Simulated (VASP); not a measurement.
A run of VASP 6.6.1 is set up as follows.

INCAR

```
ALGO = Normal ; EDIFF = 1E-6
ENCUT = 520 ; GGA = PS
GGA_COMPAT = F ; ISIF = 2
ISMEAR = 0 ; LASPH = T
LCHARG = F ; LREAL = Auto
LWAVE = F ; NBANDS = 368
NELM = 120 ; NELMDL = -8
PREC = Accurate ; SIGMA = 0.03
```

File KPOINTS:

```
k-points
0
Gamma
  1 1 1
```

Contents of POSCAR:

```
Ga18HN18
1.0
    9.5670000000      0.0000000000      0.0000000000
    0.0000000000     10.3700000000      0.0000000000
    0.0000000000      0.0000000000     21.9440950296
Ga N H
36 36 2
Direct
    0.1666666700      0.0000000000      0.1139258600
    0.0000000000      0.2500000000      0.1558772400
   -0.0002070900      0.0056182900      0.2414826800
    0.1664370600      0.2579940700      0.2809663200
    0.1631307800      0.0029734000      0.3679801500
    0.0003320500      0.2714394100      0.3969656300
    0.1666666700      0.5000000000      0.1139258600
    0.0000000000      0.7500000000      0.1558772400
   -0.0001110600      0.5071877500      0.2414343500
    0.1690400900      0.7552825200      0.2830180500
    0.1660938300      0.5073450000      0.3708032600
    0.0016001300      0.7697978300      0.3970643900
    0.5000000000      0.0000000000      0.1139258600
    0.3333333300      0.2500000000      0.1558772400
    0.3333331400      0.0067106000      0.2407326400
    0.5002306500      0.2579809100      0.2809661000
    0.5035636800      0.0029727100      0.3679886600
    0.3333397600      0.2731376500      0.3955495700
    0.5000000000      0.5000000000      0.1139258600
    0.3333333300      0.7500000000      0.1558772400
    0.3333341400      0.5066446900      0.2414041200
    0.4976309700      0.7552951800      0.2830131400
    0.5005629100      0.5073444500      0.3707880700
    0.3333455100      0.7509482600      0.4165450400
    0.8333333300      0.0000000000      0.1139258600
    0.6666666700      0.2500000000      0.1558772400
    0.6668789300      0.0056230100      0.2414772800
    0.8333379400      0.2571499300      0.2812408600
    0.8333295300      0.0038580900      0.3717448000
    0.6663406600      0.2715129200      0.3969695400
    0.8333333300      0.5000000000      0.1139258600
    0.6666666700      0.7500000000      0.1558772400
    0.6667827700      0.5071856200      0.2414356800
    0.8333337300      0.7566000200      0.2813243600
    0.8333543700      0.5045330900      0.3710468100
    0.6650852300      0.7697352300      0.3970574400
    0.1666666700      0.1885000000      0.1139258600
    0.0000000000      0.4385000000      0.1558772400
    0.0000741800      0.1928370000      0.2427398200
    0.1664562700      0.4450824600      0.2819854000
    0.1670437500      0.1907617300      0.3685894200
    0.0003166300      0.4453892900      0.4080971500
    0.1666666700      0.6885000000      0.1139258600
    0.0000000000      0.9385000000      0.1558772400
    0.0008514900      0.6942298300      0.2429095800
    0.1679262200      0.9439548000      0.2819716100
    0.1696528600      0.6948620100      0.3687242200
    0.0009570500      0.9448318900      0.4086931100
    0.5000000000      0.1885000000      0.1139258600
    0.3333333300      0.4385000000      0.1558772400
    0.3333334600      0.1935924200      0.2427005900
    0.5002149500      0.4450741300      0.2819810200
    0.4996544500      0.1907782400      0.3685991300
    0.3333377800      0.4461658800      0.4070763300
    0.5000000000      0.6885000000      0.1139258600
    0.3333333300      0.9385000000      0.1558772400
    0.3333349400      0.6933289300      0.2421976400
    0.4987461700      0.9439676500      0.2819724600
    0.4970158800      0.6948540800      0.3687145300
    0.3333454600      0.9419325400      0.4069177000
    0.8333333300      0.1885000000      0.1139258600
    0.6666666700      0.4385000000      0.1558772400
    0.6665972100      0.1928392500      0.2427388100
    0.8333343100      0.4446624300      0.2820379700
    0.8333155100      0.1916938400      0.3687807300
    0.6663584700      0.4454701700      0.4081083100
    0.8333333300      0.6885000000      0.1139258600
    0.6666666700      0.9385000000      0.1558772400
    0.6658165300      0.6942291000      0.2429095800
    0.8333346700      0.9445088300      0.2826114900
    0.8333558500      0.6922582300      0.3688595200
    0.6657204700      0.9447645400      0.4086826200
    0.3332853700      0.7136799100      0.4854165500
    0.3333375500      0.9767606000      0.4506284000
```

Potentials or basis: VASP PAW PBE potentials, release 64 (Ga_d, N, H).

Command:

```bash
$ cat potpaw_PBE.64/Ga_d/POTCAR potpaw_PBE.64/N/POTCAR potpaw_PBE.64/H/POTCAR > POTCAR
$ mpirun -np 1 vasp_gam > vasp.out
```

(1) What does it give for the band gap on the k mesh?

(2) Predict the largest force.

Results:

(1) 0.73 eV.

(2) 2.683 eV/Å.

Caveat: the k points lie up to 0.66 Å⁻¹ apart; there is no dipole correction, which matters where the two faces differ; the PAW data sets were made with another functional, which shifts forces and pressure a little.

Time and hardware: the PBEsol single point behind this (74 atoms in its input) took 78 min on one MPI rank of Intel Xeon 8259CL. The host was shared with other jobs.
